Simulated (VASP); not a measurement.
# Ga2S (I4_1/amd) in VASP: single point with PBE

Aim: the single point of Ga2S with PBE.

All numbers are computed with VASP 6.6.1; they aren't measurements. Logs are shortened: lines on timing, memory, paths and dates and some standing lists are left out, and cuts for length are marked.

## (1) The cell of the first run

Symmetry: I4_1/amd, No. 141, tetragonal system. The conventional cell has a = 5.210 Å, b = 5.210 Å, c = 8.106 Å, α = 90.00°, β = 90.00°, γ = 90.00°. Ga (site symmetry 2mm) has 3 S at 2.61 to 2.67 Å and 7 Ga at 2.75 to 3.30 Å within 3.4 Å. S (site symmetry -4m2) has 6 Ga at 2.61 to 2.67 Å and 4 S at 3.30 Å within 3.4 Å.

## (2) Single point, PBE

INCAR reads:

```
SYSTEM = Ga2S
PREC = Accurate
ENCUT = 520
EDIFF = 1E-6
ISMEAR = 0
SIGMA = 0.1
LREAL = .FALSE.
LASPH = .TRUE.
NELM = 100
ALGO = Fast
ISIF = 2
LWAVE = .FALSE.
LCHARG = .TRUE.
GGA = PE
LELF = .TRUE.
LVHAR = .TRUE.
NBANDS = 41
```

KPOINTS reads:

```
Automatic mesh
0
G
  10 10 10
  0 0 0
```

POSCAR reads:

```
Ga2S
1.0
   -2.6049913564      2.6049913564      4.0529147398
    2.6049913564     -2.6049913564      4.0529147398
    2.6049913564      2.6049913564     -4.0529147398
Ga S
4 2
Direct
    0.3214897043      0.3214897043      0.0000000000
    0.0714897043      0.5714897043      0.5000000000
    0.4285102957      0.9285102957      0.5000000000
    0.6785102957      0.6785102957      0.0000000000
    0.0000000000      0.0000000000      0.0000000000
    0.7500000000      0.2500000000      0.5000000000
```

Potentials or basis: VASP PAW PBE potentials, release 64 (Ga_d, S).

Command:

```bash
> cat potpaw_PBE.64/Ga_d/POTCAR potpaw_PBE.64/S/POTCAR > POTCAR
> mpirun -np 1 vasp_std > vasp.out
```

OUTCAR:

```text
SYSTEM = Ga2S
   PREC = Accurate
   ENCUT = 520
   EDIFF = 1E-6
   ISMEAR = 0
   LREAL = .FALSE.
   LASPH = .TRUE.
   NELM = 100
   ISIF = 2
   GGA = PE

 ion  position               nearest neighbor table
   1  0.321  0.321  0.000-   5 2.61   6 2.67   6 2.67   3 2.75   3 2.75   4 2.89
   2  0.071  0.571  0.500-   6 2.61   5 2.67   5 2.67   4 2.75   4 2.75   3 2.89
   3  0.429  0.929  0.500-   6 2.61   5 2.67   5 2.67   1 2.75   1 2.75   2 2.89
   4  0.679  0.679  0.000-   5 2.61   6 2.67   6 2.67   2 2.75   2 2.75   1 2.89
   5  0.000  0.000  0.000-   1 2.61   4 2.61   2 2.67   3 2.67   2 2.67   3 2.67
   6  0.750  0.250  0.500-   2 2.61   3 2.61   1 2.67   4 2.67   1 2.67   4 2.67

  LATTYP: Found a body centered tetragonal cell.
 ALAT       =     5.2099827128
 C/A-ratio  =     1.5558265596

  Lattice vectors:

 A1 = (  -2.6049913564,   2.6049913564,   4.0529147398)
 A2 = (   2.6049913564,  -2.6049913564,   4.0529147398)
 A3 = (   2.6049913564,   2.6049913564,  -4.0529147398)

Analysis of symmetry for initial positions (statically):
=====================================================================
 Subroutine PRICEL returns:
 Original cell was already a primitive cell.

 Routine SETGRP: Setting up the symmetry group for a
 body centered tetragonal supercell.

 Subroutine GETGRP returns: Found 16 space group operations
 (whereof  8 operations were pure point group operations)
 out of a pool of 16 trial point group operations.

The static configuration has the point symmetry D_2d.
 The point group associated with its full space group is D_4h.

Analysis of symmetry for dynamics (positions and initial velocities):
=====================================================================
 Subroutine PRICEL returns:
 Original cell was already a primitive cell.

 Routine SETGRP: Setting up the symmetry group for a
 body centered tetragonal supercell.

 Subroutine GETGRP returns: Found 16 space group operations
 (whereof  8 operations were pure point group operations)
 out of a pool of 16 trial point group operations.

The dynamic configuration has the point symmetry D_2d.
 The point group associated with its full space group is D_4h.

 Subroutine INISYM returns: Found 16 space group operations
 (whereof  8 operations are pure point group operations),
 and found     1 'primitive' translations

----------------------------------------------------------------------------------------

                                     Primitive cell

  volume of cell :     110.0120

  direct lattice vectors                    reciprocal lattice vectors
    -2.604991356  2.604991356  4.052914740     0.000000000  0.191939217  0.123368004
     2.604991356 -2.604991356  4.052914740     0.191939217  0.000000000  0.123368004
     2.604991356  2.604991356 -4.052914740     0.191939217  0.191939217  0.000000000

  length of vectors
     5.477050102  5.477050102  5.477050102     0.228167323  0.228167323  0.271443043

  position of ions in fractional coordinates (direct lattice)
     0.321489704  0.321489704  0.000000000
     0.071489704  0.571489704  0.500000000
     0.428510296  0.928510296  0.500000000
     0.678510296  0.678510296  0.000000000
     0.000000000  0.000000000  0.000000000
     0.750000000  0.250000000  0.500000000

  ion indices of the primitive-cell ions
   primitive index   ion index
                 1           1
                 2           2
                 3           3
                 4           4
                 5           5
                 6           6

----------------------------------------------------------------------------------------

 KPOINTS: Automatic mesh

Automatic generation of k-mesh.
 Grid dimensions read from file:
 generate k-points for:   10   10   10

 Generating k-lattice:

  Cartesian coordinates                     Fractional coordinates (reciprocal lattice)
     0.000000000  0.019193922  0.012336800     0.100000000  0.000000000  0.000000000
     0.019193922  0.000000000  0.012336800     0.000000000  0.100000000  0.000000000
     0.019193922  0.019193922  0.000000000     0.000000000  0.000000000  0.100000000

  Length of vectors
     0.022816732  0.022816732  0.027144304

  Shift w.r.t. Gamma in fractional coordinates (k-lattice)
     0.000000000  0.000000000  0.000000000

 Subroutine IBZKPT returns following result:
 ===========================================

 Found    102 irreducible k-points:

 Following reciprocal coordinates:
            Coordinates               Weight
  0.000000  0.000000  0.000000      1.000000
  0.100000 -0.000000  0.000000      8.000000
  0.200000 -0.000000  0.000000      8.000000
  0.300000 -0.000000  0.000000      8.000000
  0.400000  0.000000 -0.000000      8.000000
  0.500000  0.000000  0.000000      4.000000
[... 16 lines left out ...]
  0.300000  0.300000  0.000000      8.000000
  0.400000  0.300000  0.000000     16.000000
 [... further k-points ...]
   k-points           NKPTS =    102   k-points in BZ     NKDIM =    102   number of bands    NBANDS=     41
   number of dos      NEDOS =    301   number of ions     NIONS =      6
   total plane-waves  NPLWV =  74088
   dimension x,y,z NGX =    42 NGY =   42 NGZ =   42
   dimension x,y,z NGXF=    84 NGYF=   84 NGZF=   84
   ions per type =               4   2
   NGX,Y,Z   is equivalent  to a cutoff of  12.75, 12.75, 12.75 a.u.
   NGXF,Y,Z  is equivalent  to a cutoff of  25.50, 25.50, 25.50 a.u.
 SYSTEM =  Ga2S
   PREC   = accura    normal or accurate (medium, high low for compatibility)
   ISTART =      0    job   : 0-new  1-cont  2-samecut
   ICHARG =      2    charge: 1-file 2-atom 10-const
   ISPIN  =      1    spin polarized calculation?
   LNONCOLLINEAR =      F non collinear calculations
   LSORBIT =      F    spin-orbit coupling
   LASPH  =      T    aspherical Exc in radial PAW
   ENCUT  =  520.0 eV  38.22 Ry    6.18 a.u.  10.18 10.18 10.18*2*pi/ulx,y,z
   NELM   =    100;   NELMIN=  2; NELMDL= -5     # of ELM steps
   EDIFF  = 0.1E-05   stopping-criterion for ELM
   LREAL  =      F    real-space projection
   EDIFFG = 0.1E-04   stopping-criterion for IOM
   NSW    =      0    number of steps for IOM
   IBRION =     -1    ionic relax: 0-MD 1-quasi-New 2-CG
   NFREE  =      0    steps in history (QN), initial steepest desc. (CG)
   ISIF   =      2    stress and relaxation
   ISYM   =      2    0-nonsym 1-usesym 2-fastsym
   POTIM  = 0.5000    time-step for ionic-motion
   TEBEG  =    0.0;   TEEND  =   0.0 temperature during run
   PSTRESS=    0.0 pullay stress
   NELECT =      64.0000    total number of electrons
   NUPDOWN=      -1.0000    fix difference up-down
   EMIN   =  10.00;   EMAX   =-10.00  energy-range for DOS
   EFERMI =   0.00;   METHOD = LEGACY
   ISMEAR =     0;   SIGMA  =   0.10  broadening in eV -4-tet -1-fermi 0-gaus
   EFERMI_NEDOS =   21; number of points for ismear=-14 and -15
   IALGO  =     68    algorithm
   IMIX   =      4    mixing-type and parameters
     AMIX     =   0.40;   BMIX     =  1.00
     AMIX_MAG =   1.60;   BMIX_MAG =  1.00
  volume/ion in A,a.u.               =      18.34       123.73
  Fermi-wavevector in a.u.,A,eV,Ry     =   1.366642  2.582579 25.411748  1.867711
  Thomas-Fermi vector in A             =   2.492765
   LORBIT       =      0    0 simple, 1 ext, 2 COOP (PROOUT), +10 PAW based schemes
   GGA     = PE    functional components
   LHFCALC =     F    Hartree Fock is set to
   AEXX    =    0.0000 exact exchange contribution
   IVDW    =     0    specifies the selected vdW correction
   LEPSILON=     F    determine dielectric tensor
   LRPA    =     F    only Hartree local field effects (RPA)
 non-spin polarized calculation
 RMM-DIIS sequential band-by-band and
 Gauss-broadening in eV      SIGMA  =   0.10
  energy-cutoff  :      520.00
  volume of cell :      110.01
 maximum number of plane-waves:      2999
 NGX is ok and might be reduce to    42

 number of electron      63.9999967 magnetization

 Free energy of the ion-electron system (eV)
  ---------------------------------------------------
  ext. energy  EPLUGINS =         0.00000000
  ---------------------------------------------------
  free energy    TOTEN  =       -21.14933707 eV

  energy without entropy =      -21.14199103  energy(sigma->0) =      -21.14566405

 E-fermi :   5.5641     XC(G=0): -10.8076

 val. band max:        5.5501130843   @ k =  -0.2000  -0.3000   0.2000
 cond. band min:       5.5658142727   @ k =   0.4000   0.4000   0.1000
 fundamental gap:      0.0157011884
 Fermi energy:         5.5641430459

 k-point     1 :       0.0000    0.0000    0.0000
  band No.  band energies     occupation
      1      -9.3014      2.00000
      2      -9.3000      2.00000
      3      -9.1448      2.00000
      4      -9.1018      2.00000
      5      -9.0753      2.00000
      6      -9.0663      2.00000
[... 33 lines left out ...]
     40      14.0974      0.00000
     41      14.2097      0.00000

 k-point     2 :       0.1000   -0.0000    0.0000
  band No.  band energies     occupation
      1      -9.2950      2.00000
      2      -9.2897      2.00000
      3      -9.1456      2.00000
      4      -9.0982      2.00000
      5      -9.0784      2.00000
      6      -9.0704      2.00000
[... 33 lines left out ...]
     40      13.6301      0.00000
     41      13.8699      0.00000

 k-point     3 :       0.2000   -0.0000    0.0000
  band No.  band energies     occupation
      1      -9.2768      2.00000
      2      -9.2636      2.00000
      3      -9.1454      2.00000
      4      -9.0887      2.00000
      5      -9.0879      2.00000
      6      -9.0794      2.00000
[... 33 lines left out ...]
     40      13.0759      0.00000
     41      13.2037      0.00000

 k-point     4 :       0.3000   -0.0000    0.0000
  band No.  band energies     occupation
      1      -9.2504      2.00000
      2      -9.2311      2.00000
      3      -9.1425      2.00000
      4      -9.1099      2.00000
      5      -9.0897      2.00000
      6      -9.0893      2.00000
[... 825 lines left out ...]
     40      13.3520      0.00000
     41      13.7730      0.00000

 k-point    23 :       0.3000    0.3000    0.0000
  band No.  band energies     occupation
      1      -9.1894      2.00000
      2      -9.1781      2.00000
      3      -9.1536      2.00000
      4      -9.1443      2.00000
      5      -9.1378      2.00000
      6      -9.0794      2.00000
[... 33 lines left out ...]
     40      11.2160      0.00000
     41      11.9089      0.00000

 k-point    24 :       0.4000    0.3000    0.0000
  band No.  band energies     occupation
      1      -9.1924      2.00000
      2      -9.1790      2.00000
      3      -9.1599      2.00000
      4      -9.1380      2.00000
      5      -9.1070      2.00000
      6      -9.0929      2.00000
[... 33 lines left out ...]
     40      11.0667      0.00000
     41      11.6121      0.00000

 [... further k-points ...]
[... 5 lines left out ...]
  --------------------------------------------------------------------------------------
  -------------------------------------------------------------------------------------
  Total        0.1080529      0.1080529      0.1345491      0.0000000      0.0000000      0.0000000
  in kB        1.5736461      1.5736461      1.9595281      0.0000000      0.0000000      0.0000000
  external PRESSURE =       1.7022734 kB  Pullay stress =       0.0000000 kB

 VOLUME and BASIS-vectors are now :
 -----------------------------------------------------------------------------
  energy-cutoff  :      520.00
  volume of cell :      110.01
      direct lattice vectors                 reciprocal lattice vectors
    -2.604991356  2.604991356  4.052914740     0.000000000  0.191939217  0.123368004
     2.604991356 -2.604991356  4.052914740     0.191939217  0.000000000  0.123368004
     2.604991356  2.604991356 -4.052914740     0.191939217  0.191939217  0.000000000

 POSITION                                       TOTAL-FORCE (eV/Angst)
 -----------------------------------------------------------------------------------
      0.00000      0.00000      2.60594         0.000000     -0.000000     -0.007708
      2.60499      0.00000      0.57948        -0.000000      0.000000     -0.007708
      2.60499      0.00000      3.47343        -0.000000      0.000000      0.007708
      0.00000      0.00000      5.49989         0.000000     -0.000000      0.007708
      0.00000      0.00000      0.00000        -0.000000     -0.000000     -0.000000
     -0.00000      2.60499      2.02646        -0.000000     -0.000000      0.000000
 -----------------------------------------------------------------------------------
    total drift:                               -0.000000      0.000000      0.000000

  FREE ENERGIE OF THE ION-ELECTRON SYSTEM (eV)
  ---------------------------------------------------
  free  energy   TOTEN  =       -21.1493370652 eV

  energy  without entropy=      -21.1419910297  energy(sigma->0) =      -21.14566405
```

Run time: 14 min. Hardware: 1 thread of Oxide Virtual Turin-like, shared host; peak memory 0.45 GiB.

What came out:

```yaml
Free_energy: -21.1493 eV
Pressure: 0.2 GPa
Largest_force: 0.008 eV/Å
Band_gap_on_the_k_mesh: zero (bands 32 and 33 overlap by 1.37 eV)
```

Forces on the atoms (eV/Å):
```
Ga   0.000  0.000 -0.008
Ga   0.000  0.000 -0.008
Ga   0.000  0.000  0.008
Ga   0.000  0.000  0.008
S    0.000  0.000  0.000
S    0.000  0.000  0.000
```

Levels at points of the mesh, in eV from the Fermi level:
```csv
k point,band 30,band 31,band 32,band 33,band 34,band 35
"(0.00, 0.00, 0.00)",-3.04,-1.73,-1.02,-0.72,-0.72,2.38
"(0.50, 0.00, 0.00)",-2.27,-0.82,-0.53,0.91,2.25,3.56
"(0.50, 0.50, 0.00)",-1.77,0.02,0.02,1.99,1.99,3.09
"(0.50, 0.50, 0.50)",-2.15,0.17,0.17,0.52,0.52,2.56
```
